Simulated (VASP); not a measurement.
Wanted: the native input for a VASP 6.6.1 run.

| Quantity | Value |
| --- | --- |
| Task | single point |
| Functional | PBE |
| Potentials or basis | VASP PAW PBE potentials, release 64 (Cr_pv) |
| Cutoff | 520 eV |
| k mesh | 24 × 24 × 24 |
| Occupations | gaussian, width 0.15 eV |
| Spin | no spin polarisation |
| Dipole correction | no |
| Further INCAR settings | ALGO = Normal; EDIFF = 1e-06; NBANDS = 12 |

The structure of Cr lies in POSCAR:

```
Cr
1.0
   -1.2977550000      1.4419500000      1.4419500000
    1.2977550000     -1.4419500000      1.4419500000
    1.2977550000      1.4419500000     -1.4419500000
Cr
1
Direct
    0.0000000000      0.0000000000      0.0000000000
```

This cell differs from its parent crystal: strain -0.1000 x Voigt [1, 0, 0, 0, 0, 0].

One way to write it, as run:

INCAR

```
PREC = Accurate
ENCUT = 520
EDIFF = 1E-6
ISMEAR = 0
SIGMA = 0.15
LREAL = F
LASPH = T
NELM = 60
ALGO = Normal
ISIF = 2
LWAVE = F
LCHARG = F
GGA = PE
NBANDS = 12
```

KPOINTS

```
regular mesh
0
Gamma
  24 24 24
```

Potentials or basis: VASP PAW PBE potentials, release 64 (Cr_pv).

The run is started by

```sh
$ cat potpaw_PBE.64/Cr_pv/POTCAR > POTCAR
$ mpirun -np 1 vasp_std > vasp.out
```

Results of the run:

| Item | Value |
| --- | --- |
| Pressure | 21.7 GPa |
| Band gap on the k mesh | zero (bands 6 and 7 overlap by 3.58 eV) |

Caveat: the cell differs from its parent crystal (strain -0.1000 x Voigt [1, 0, 0, 0, 0, 0]); the stress differs along the axes, from 8 to 49 GPa; the run has no spin polarisation.

Run time: 42 s on 1 thread of AMD EPYC 9R45 (Zen 5) (shared host), peak memory 0.2 GiB.
